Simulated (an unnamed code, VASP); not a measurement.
AlN in VASP and in the unnamed code

```
Al N
1.0
    -1.63784    2.83682    0.00000
     0.00000    0.00000    4.10063
     4.91352    2.83682    0.00000
Al N
4 4
Direct
  0.50371 0.75000 0.29409
  0.00000 0.75000 0.66667
  0.00000 0.25000 0.33333
  0.50000 0.25000 0.83333
  0.50000 0.25000 0.16667
  0.00000 0.25000 0.66667
  0.00000 0.75000 0.33333
  0.50000 0.75000 0.83333
```

Alike in both runs: task single point; functional LDA; k mesh 8 × 6 × 4; occupations gaussian, width 0.05 eV; no spin polarisation.

|  | VASP | unnamed code |
| --- | --- | --- |
| version | VASP 6.6.1 | unnamed code |
| potentials or method | VASP PAW LDA potentials, release 64 (Al, N), cutoff 520 eV | scalar-relativistic, plane waves, PAW |
| valence electrons in the cell | 32 | 32 |

VASP gave:

```
gap on the k mesh at the Fermi level (eV)                     : 2.09
least direct gap on the mesh (eV)                             : 2.19
pressure (GPa)                                                : 12.2
traceless stress, the component that is largest in VASP (GPa) : -17.19
rms of the force components (eV/Å)                            : 1.665
```

**Question.** What did the unnamed code give for the same quantities?

**Answer.** gap on the k mesh at the Fermi level (eV): 2.11; least direct gap on the mesh (eV): 2.18; pressure (GPa): 11.2; traceless stress, the component that is largest in VASP (GPa): -16.61; rms of the force components (eV/Å): 1.653.

LDA's correlation is that of Perdew and Zunger in VASP and of Perdew and Wang (1992) in the unnamed code. Atom by atom the forces differ by 0.021 eV/Å (rms over components).

Run times:

- unnamed code: 11 s of wall time on 2 threads of an Arm Neoverse N1, started by `dft run input.yaml --threads 2 --pin off --max-ram 4096MiB --backend cpu --events-out ev --progress --plain --runs-dir out`.

Each time is that of a single run on a host shared with other jobs, which can slow it. A time includes anything else that the run computed. The unnamed code was a development build.
